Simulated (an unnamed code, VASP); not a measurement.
# One calculation of AlN, two programs

```
Al N
1.0
     4.40252    0.00000    0.00000
     0.00000   -4.40252    0.00000
     0.00000    0.00000   -4.40252
Al N
4 4
Direct
  0.97976 0.11448 0.97976
  0.50000 0.50000 0.00000
  0.50000 0.00000 0.50000
  0.00000 0.50000 0.50000
  0.75000 0.75000 0.75000
  0.25000 0.25000 0.75000
  0.25000 0.75000 0.25000
  0.75000 0.25000 0.25000
```

Alike in both runs: task single point; functional PBE; k mesh 6 × 6 × 6; occupations gaussian, width 0.05 eV; no spin polarisation.

|  | VASP | unnamed code |
| --- | --- | --- |
| version | VASP 6.6.1 | unnamed code |
| potentials or method | VASP PAW PBE potentials, release 64 (Al, N) | scalar-relativistic, plane waves, PAW |
| plane-wave cutoff (eV) | 520 | 420 |
| valence electrons in the cell | 32 | 32 |

```tsv
	VASP	unnamed code	unnamed code less VASP
gap on the k mesh at the Fermi level (eV)	0.92	0.93	+0.006
least direct gap on the mesh (eV)	1.01	1.01	+0.007
pressure (GPa)	7.3	7.4	+0.10
traceless stress, the component that is largest in VASP (GPa)	-9.98	-9.95	+0.030
rms of the force components (eV/Å)	2.168	2.156	-0.0125
```

Atom by atom the forces differ by 0.016 eV/Å (rms over components). With one functional, cell and mesh, what is left measures potentials, basis and numerics.

Cost of the runs:

|  | VASP | unnamed code |
| --- | --- | --- |
| wall time | not given | 14 s |
| run on | 1 core | 2 threads |
| processor | Intel Xeon Platinum 8375C (Ice Lake) | Arm Neoverse N1 |
| launch command | `mpirun -np 1 vasp_std > vasp.out` | `dft run input.yaml --threads 2 --pin off --max-ram 4096MiB --backend cpu --events-out ev --progress --plain --runs-dir out` |

Each run was timed once on a shared host, so it is rough. A time includes anything else that the run computed. The unnamed code was a development build.
